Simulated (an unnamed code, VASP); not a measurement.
One calculation of HfO2, two programs

```
CELL_PARAMETERS angstrom
3.24292 0.00000 0.00000
-1.62146 2.80845 0.00000
0.00000 0.00000 21.39416
ATOMIC_POSITIONS crystal
Hf 0.00000 0.00000 0.25584
O 0.33333 0.66667 0.30135
O 0.66667 0.33333 0.21034
```

Alike in both runs: task single point; functional PBE; dispersion D3(BJ); k mesh 9 × 9 × 1; occupations gaussian, width 0.05 eV; no spin polarisation.

|  | VASP | unnamed code |
| --- | --- | --- |
| version | VASP 6.6.1 | unnamed code |
| potentials or method | VASP PAW PBE potentials, release 64 (Hf_pv, O), cutoff 520 eV | scalar-relativistic, plane waves, PAW |
| valence electrons in the cell | 22 | 38 |

|  | VASP | unnamed code | unnamed code less VASP |
| --- | --- | --- | --- |
| gap on the k mesh at the Fermi level (eV) | 4.88 | 4.87 | -0.005 |
| least direct gap on the mesh (eV) | 5.08 | 5.08 | -0.002 |
| rms of the force components (eV/Å) | 0.098 | 0.000 | -0.0978 |

Atom by atom the forces differ by 0.098 eV/Å (rms over components). VASP's potentials hold 22 valence electrons a cell and the unnamed code's 38, so a difference there can come from the potentials and not from the codes.

Spin-orbit coupling is off throughout.

Run times:

- unnamed code: 2.6 s of wall time on 1 thread of an AMD EPYC 9R45 (Zen 5), started by `dft run input.yaml --threads 1 --pin off --max-ram 3072MiB --backend cpu --events-out ev --progress --plain --runs-dir out`.

Each run was timed once on a shared host, so it is rough. A run may also have computed things that aren't shown. The unnamed code was a development build.
